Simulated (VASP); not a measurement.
# MgZn2TeSe2 (P3m1) in VASP: notebook, part 2 of 2

VASP 6.6.1. Earlier steps stand in the parts before.

**3. Relaxation of cell and atoms, PBE**

This run uses another cell than the first one, of 27.99 Å³/atom.

INCAR reads:

```
SYSTEM = MgZn2TeSe2
PREC = Accurate
ENCUT = 600
EDIFF = 1E-7
ISMEAR = 0
SIGMA = 0.15
LREAL = .False.
LASPH = .True.
NELM = 120
ALGO = Normal
ISIF = 3
LWAVE = .False.
LCHARG = .False.
GGA = PE
IBRION = 2
NSW = 36
EDIFFG = -0.08
GGA_COMPAT = .False.
NELMIN = 4
```

KPOINTS reads:

```
regular mesh
0
Gamma
  3 3 1
  0 0 0
```

POSCAR reads:

```
MgZn2TeSe2
1.0
    4.2478906300      0.0000000000      0.0000000000
   -2.1239453200      3.6787812000      0.0000000000
    0.0000000000      0.0000000000     10.7458786100
Mg Zn Te Se
1 2 1 2
Direct
    0.0000000000      0.0000000000      0.3795341400
    0.6666666700      0.3333333300      0.8144738300
    0.6666666700      0.3333333300      0.0748934400
    0.3333333300      0.6666666700      0.5481178700
    0.0000000000      0.0000000000      0.9061505500
    0.3333333300      0.6666666700      0.2003729000
```

Potentials or basis: VASP PAW PBE potentials, release 64 (Mg, Zn, Te, Se).

Started as:

```console
$ cat potpaw_PBE.64/Mg/POTCAR potpaw_PBE.64/Zn/POTCAR potpaw_PBE.64/Te/POTCAR potpaw_PBE.64/Se/POTCAR > POTCAR
$ mpirun -np 1 vasp_std > vasp.out
```

OUTCAR:

```text
SYSTEM = MgZn2TeSe2
   PREC = Accurate
   ENCUT = 600
   EDIFF = 1E-7
   ISMEAR = 0
   LREAL = .False.
   LASPH = .True.
   NELM = 120
   ISIF = 3
   GGA = PE
   IBRION = 2
   NSW = 36
   EDIFFG = -0.08
   NELMIN = 4

 ion  position               nearest neighbor table
   1  0.000  0.000  0.380-   4 3.05   4 3.05   4 3.05   6 3.12   6 3.12   6 3.12
   2  0.667  0.333  0.814-   5 2.64   5 2.64   5 2.64   3 2.80
   3  0.667  0.333  0.075-   2 2.80   6 2.80   6 2.80   6 2.80
   4  0.333  0.667  0.548-   1 3.05   1 3.05   1 3.05
   5  0.000  0.000  0.906-   2 2.64   2 2.64   2 2.64
   6  0.333  0.667  0.200-   3 2.80   3 2.80   3 2.80   1 3.12   1 3.12   1 3.12

  LATTYP: Found a hexagonal cell.
 ALAT       =     4.2478906300
 C/A-ratio  =     2.5296975713

  Lattice vectors:

 A1 = (   4.2478906300,   0.0000000000,   0.0000000000)
 A2 = (  -2.1239453200,   3.6787812000,   0.0000000000)
 A3 = (   0.0000000000,   0.0000000000,  10.7458786100)

Analysis of symmetry for initial positions (statically):
=====================================================================
 Subroutine PRICEL returns:
 Original cell was already a primitive cell.

 Routine SETGRP: Setting up the symmetry group for a
 hexagonal supercell.

 Subroutine GETGRP returns: Found  6 space group operations
 (whereof  6 operations were pure point group operations)
 out of a pool of 24 trial point group operations.

The static configuration has the point symmetry C_3v.

Analysis of symmetry for dynamics (positions and initial velocities):
=====================================================================
 Subroutine PRICEL returns:
 Original cell was already a primitive cell.

 Routine SETGRP: Setting up the symmetry group for a
 hexagonal supercell.

 Subroutine GETGRP returns: Found  6 space group operations
 (whereof  6 operations were pure point group operations)
 out of a pool of 24 trial point group operations.

The dynamic configuration has the point symmetry C_3v.

 Subroutine INISYM returns: Found  6 space group operations
 (whereof  6 operations are pure point group operations),
 and found     1 'primitive' translations

----------------------------------------------------------------------------------------

                                     Primitive cell

  volume of cell :     167.9265

  direct lattice vectors                    reciprocal lattice vectors
     4.247890630  0.000000000  0.000000000     0.235410957  0.135914580  0.000000000
    -2.123945320  3.678781200  0.000000000     0.000000000  0.271829159  0.000000000
     0.000000000  0.000000000 10.745878610     0.000000000  0.000000000  0.093058933

  length of vectors
     4.247890630  4.247890634 10.745878610     0.271829159  0.271829159  0.093058933

  position of ions in fractional coordinates (direct lattice)
     0.000000000  0.000000000  0.379534140
     0.666666670  0.333333330  0.814473830
     0.666666670  0.333333330  0.074893440
     0.333333330  0.666666670  0.548117870
     0.000000000  0.000000000  0.906150550
     0.333333330  0.666666670  0.200372900

  ion indices of the primitive-cell ions
   primitive index   ion index
                 1           1
                 2           2
                 3           3
                 4           4
                 5           5
[... 25 lines left out ...]

 Found      3 irreducible k-points:

 Following reciprocal coordinates:
            Coordinates               Weight
  0.000000  0.000000  0.000000      1.000000
  0.333333 -0.000000  0.000000      6.000000
  0.333333  0.333333  0.000000      2.000000
   k-points           NKPTS =      3   k-points in BZ     NKDIM =      3   number of bands    NBANDS=     26
   number of dos      NEDOS =    301   number of ions     NIONS =      6
   total plane-waves  NPLWV = 116640
   dimension x,y,z NGX =    36 NGY =   36 NGZ =   90
   dimension x,y,z NGXF=    72 NGYF=   72 NGZF=  180
   ions per type =               1   2   1   2
   NGX,Y,Z   is equivalent  to a cutoff of  14.09, 14.09, 13.92 a.u.
   NGXF,Y,Z  is equivalent  to a cutoff of  28.18, 28.18, 27.85 a.u.
 SYSTEM =  MgZn2TeSe2
   PREC   = accura    normal or accurate (medium, high low for compatibility)
   ISTART =      0    job   : 0-new  1-cont  2-samecut
   ICHARG =      2    charge: 1-file 2-atom 10-const
   ISPIN  =      1    spin polarized calculation?
   LNONCOLLINEAR =      F non collinear calculations
   LSORBIT =      F    spin-orbit coupling
   LASPH  =      T    aspherical Exc in radial PAW
   ENCUT  =  600.0 eV  44.10 Ry    6.64 a.u.   8.48  8.48 21.46*2*pi/ulx,y,z
   NELM   =    120;   NELMIN=  4; NELMDL= -5     # of ELM steps
   EDIFF  = 0.1E-06   stopping-criterion for ELM
   LREAL  =      F    real-space projection
   EDIFFG = -.8E-01   stopping-criterion for IOM
   NSW    =     36    number of steps for IOM
   IBRION =      2    ionic relax: 0-MD 1-quasi-New 2-CG
   NFREE  =      1    steps in history (QN), initial steepest desc. (CG)
   ISIF   =      3    stress and relaxation
   ISYM   =      2    0-nonsym 1-usesym 2-fastsym
   POTIM  = 0.5000    time-step for ionic-motion
   TEBEG  =    0.0;   TEEND  =   0.0 temperature during run
   PSTRESS=    0.0 pullay stress
   NELECT =      44.0000    total number of electrons
   NUPDOWN=      -1.0000    fix difference up-down
   EMIN   =  10.00;   EMAX   =-10.00  energy-range for DOS
   EFERMI =   0.00;   METHOD = LEGACY
   ISMEAR =     0;   SIGMA  =   0.15  broadening in eV -4-tet -1-fermi 0-gaus
   EFERMI_NEDOS =   21; number of points for ismear=-14 and -15
   IALGO  =     38    algorithm
   IMIX   =      4    mixing-type and parameters
     AMIX     =   0.40;   BMIX     =  1.00
     AMIX_MAG =   1.60;   BMIX_MAG =  1.00
  volume/ion in A,a.u.               =      27.99       188.87
  Fermi-wavevector in a.u.,A,eV,Ry     =   1.047577  1.979634 14.931275  1.097418
  Thomas-Fermi vector in A             =   2.182463
   LORBIT       =      0    0 simple, 1 ext, 2 COOP (PROOUT), +10 PAW based schemes
   GGA     = PE    functional components
   LHFCALC =     F    Hartree Fock is set to
   AEXX    =    0.0000 exact exchange contribution
   IVDW    =     0    specifies the selected vdW correction
   LEPSILON=     F    determine dielectric tensor
   LRPA    =     F    only Hartree local field effects (RPA)
 conjugate gradient relaxation of ions
 non-spin polarized calculation
 Gauss-broadening in eV      SIGMA  =   0.15
  energy-cutoff  :      600.00
  volume of cell :      167.93
 maximum number of plane-waves:      5677
 NGX is ok and might be reduce to    36

--------------------------------------- Ionic step        1  -------------------------------------------

 number of electron      43.9999993 magnetization

 Free energy of the ion-electron system (eV)
  ---------------------------------------------------
  ext. energy  EPLUGINS =         0.00000000
  ---------------------------------------------------
  free energy    TOTEN  =       -15.29078836 eV

  energy without entropy =      -15.25679113  energy(sigma->0) =      -15.27378974

------------------------ aborting loop because EDIFF is reached ----------------------------------------

  FORCE on cell =-STRESS in cart. coord.  units (eV):
  Direction    XX          YY          ZZ          XY          YZ          ZX
  --------------------------------------------------------------------------------------
  -------------------------------------------------------------------------------------
  Total       -5.8576068     -5.8576068     -4.4660979      0.0000000      0.0000000     -0.0000000
  in kB      -55.8871014    -55.8871014    -42.6107918      0.0000001      0.0000000     -0.0000000
  external PRESSURE =     -51.4616649 kB  Pullay stress =       0.0000000 kB
[... 101 lines left out ...]
  FREE ENERGIE OF THE ION-ELECTRON SYSTEM (eV)
  ---------------------------------------------------
  free  energy   TOTEN  =       -15.7455044836 eV

  energy  without entropy=      -15.7150530168  energy(sigma->0) =      -15.73027875

[... ionic steps 4 to 8 ...]

--------------------------------------- Ionic step        9  -------------------------------------------

 number of electron      44.0000012 magnetization

------------------------ aborting loop because EDIFF is reached ----------------------------------------
[... 75 lines left out ...]
--------------------------------------- Ionic step       11  -------------------------------------------

 number of electron      44.0000012 magnetization

 Free energy of the ion-electron system (eV)
  ---------------------------------------------------
  ext. energy  EPLUGINS =         0.00000000
  ---------------------------------------------------
  free energy    TOTEN  =       -15.92881046 eV

  energy without entropy =      -15.90998967  energy(sigma->0) =      -15.91940007

 E-fermi :   3.2903     XC(G=0):  -9.2915

 val. band max:        3.2902858059   @ k =   0.0000   0.0000   0.0000
 cond. band min:       4.2585083732   @ k =   0.3333  -0.0000   0.0000
 fundamental gap:      0.9682225674
 Fermi energy:         3.2903070227

 k-point     1 :       0.0000    0.0000    0.0000
  band No.  band energies     occupation
      1     -10.3137      2.00000
      2      -9.6189      2.00000
      3      -7.8072      2.00000
      4      -4.1094      2.00000
      5      -4.1094      2.00000
      6      -4.0524      2.00000
[... 109 lines left out ...]
  FREE ENERGIE OF THE ION-ELECTRON SYSTEM (eV)
  ---------------------------------------------------
  free  energy   TOTEN  =       -15.9288104586 eV

  energy  without entropy=      -15.9099896738  energy(sigma->0) =      -15.91940007

 reached required accuracy - stopping structural energy minimisation
```

Run time: 4.6 min. Hardware: 1 thread of Intel Xeon 8481C, shared host; peak memory 0.36 GiB.

What came out:

```yaml
Free_energy: -15.9288 eV
Relaxed_volume: 24.29 Å³/atom
Relaxed_cell: a = 4.086 Å, b = 4.086 Å, c = 10.077 Å, α = 90.00°, β = 90.00°, γ = 120.00°
Space_group_after_relaxing_to_0.1_Å: P3m1 (No. 156)
Energy_gained_by_relaxing: 106.3 meV/atom
Ionic_steps: 11
Pressure_after_relaxing: 0.1 GPa
Largest_force_after_relaxing: 0.065 eV/Å
Band_gap_on_the_k_mesh: zero (filled and empty bands touch)
```

Forces on the atoms (eV/Å):
```
Mg   0.000  0.000  0.041
Zn   0.000  0.000  0.045
Zn   0.000  0.000 -0.065
Te   0.000  0.000  0.049
Se   0.000  0.000 -0.060
Se   0.000  0.000 -0.011
```

Stress tensor (GPa, compression positive):
```
-0.08  0.00  0.00
 0.00 -0.08  0.00
 0.00  0.00  0.52
```

Step by step:
```tsv
step	energy change (eV)	largest force (eV/Å)	pressure (GPa)	volume (Å³)
1	0.0000	0.6624	-5.15	167.93
2	-0.4525	0.5417	-0.22	147.01
3	-0.4547	0.5825	0.27	145.64
4	-0.4972	0.4700	0.27	145.40
5	-0.5696	0.3843	0.45	144.68
6	-0.5745	0.3521	0.57	144.42
7	-0.6075	0.3202	-0.30	146.57
8	-0.6105	0.3220	-0.63	147.45
9	-0.6280	0.1831	0.13	145.36
10	-0.6290	0.1475	0.39	144.71
11	-0.6380	0.0648	0.12	145.71
```

Final structure:
```xyz
6
Lattice="4.0861 0.0000 0.0000 -2.0430 3.5386 0.0000 0.0000 0.0000 10.0774" Properties=species:S:1:pos:R:3 pbc="T T T"
Mg    0.0000    0.0000    4.0487
Zn    2.0430    1.1795    8.0323
Zn    2.0430    1.1795    0.9026
Te    0.0000    2.3591    5.6300
Se    4.0861    0.0000    8.9843
Se    0.0000    2.3591    1.8638
```

Caveat: the k points lie up to 0.62 Å⁻¹ apart in the final cell; semilocal functionals underestimate gaps, and a narrow one can read as zero; spin-orbit coupling is left out, which moves the levels of the heavy elements; the relaxation stopped at a loose force limit of 0.08 eV/Å, so its end isn't a converged minimum.

**4. Single point, PBE**

This run uses another cell than the first one, of 24.02 Å³/atom.

INCAR reads:

```
SYSTEM = MgZn2TeSe2
PREC     = Accurate       ! precision mode
ENCUT    = 600            ! plane-wave cutoff, eV
EDIFF    = 1E-6           ! SCF threshold, eV
ISMEAR   = 0              ! smearing method
SIGMA    = 0.15           ! smearing width, eV
LREAL    = .False.        ! projectors in reciprocal space
LASPH    = .True.         ! aspherical terms in the spheres
NELM     = 120            ! most SCF steps
ALGO     = Normal         ! electronic algorithm
ISIF     = 2              ! what is computed and relaxed
LWAVE    = .False.        ! write WAVECAR
LCHARG   = .True.         ! write CHGCAR
GGA      = PE             ! functional
LELF     = .True.         ! ELF
LVHAR    = .True.       
NBANDS   = 31             ! bands
GGA_COMPAT= .False.
```

KPOINTS is that of step 3.

POSCAR reads:

```
MgZn2TeSe2
1.0
    4.0600034905      0.0000000028      0.0000000000
   -2.0300017476      3.5160661608      0.0000000000
    0.0000000000      0.0000000000     10.0972320982
Mg Zn Te Se
1 2 1 2
Direct
    0.0000000000      0.0000000000      0.3997724869
    0.6666666667      0.3333333333      0.7951111694
    0.6666666667      0.3333333333      0.0838030800
    0.3333333333      0.6666666667      0.5619723547
    0.0000000000      0.0000000000      0.8942159057
    0.3333333333      0.6666666667      0.1886677334
```

Started as:

```console
$ cat potpaw_PBE.64/Mg/POTCAR potpaw_PBE.64/Zn/POTCAR potpaw_PBE.64/Te/POTCAR potpaw_PBE.64/Se/POTCAR > POTCAR
$ mpirun -np 1 vasp_std > vasp.out
```

Run time: 28 s. Hardware: 1 thread of Intel Xeon Platinum 8375C at 2.90GHz (Ice Lake), shared host; peak memory 0.28 GiB.

The run converged. Its results:

| Quantity | Value |
| --- | --- |
| Free energy | -15.9261 eV |
| Pressure | 0.1 GPa |
| Largest force | 0.036 eV/Å |
| Band gap on the k mesh | zero (filled and empty bands touch) |

Forces on the atoms (eV/Å):
```
Mg   0.000  0.000  0.036
Zn   0.000  0.000 -0.029
Zn   0.000  0.000  0.030
Te   0.000  0.000  0.015
Se   0.000  0.000 -0.036
Se   0.000  0.000 -0.016
```

Stress tensor (GPa, compression positive):
```
 0.10  0.00  0.00
 0.00  0.10  0.00
 0.00  0.00 -0.03
```

Levels at points of the mesh, in eV from the Fermi level:
```tsv
k point	band 19	band 20	band 21	band 22	band 23	band 24	band 25	band 26
(0.00, 0.00, 0.00)	-1.25	-0.78	-0.50	0.00	0.00	1.49	3.15	4.42
```

Caveat: the k points lie up to 0.62 Å⁻¹ apart; semilocal functionals underestimate gaps, and a narrow one can read as zero; spin-orbit coupling is left out, which moves the levels of the heavy elements.

**5. Summary**

```tsv
task	cell	k mesh	gap on the mesh (eV)	pressure (GPa)	largest force (eV/Å)
single point	a = 4.265, b = 4.265, c = 10.334 Å, angles 90.0, 90.0, 120.0°, 6 atoms, atomic positions A	3 × 3 × 2	0.55	0.1	0.02
relaxation of cell and atoms	relaxed from a = 4.248, b = 4.248, c = 10.746 Å, angles 90.0, 90.0, 120.0°, 6 atoms, atomic positions B	3 × 3 × 1	none	0.1	0.06
single point	a = 4.060, b = 4.060, c = 10.097 Å, angles 90.0, 90.0, 120.0°, 6 atoms, atomic positions C	3 × 3 × 1	none	0.1	0.04
```

Alike in all rows: level PBE; potentials or basis VASP PAW PBE potentials, release 64 (Mg, Zn, Te, Se); no spin polarisation; cutoff (eV) 600; smearing gaussian 0.15 eV.

Caveats: all runs use coarse meshes; semilocal functionals underestimate gaps, and a narrow one can read as zero; spin-orbit coupling is left out, which moves the levels of the heavy elements; the relaxation stopped at a loose force limit of 0.08 eV/Å, so its end isn't a converged minimum (at least some runs).

Absolute energies hang on the potentials; compare differences alone.

The gap in the log of VASP goes by the Fermi energy; the results here count the filled bands.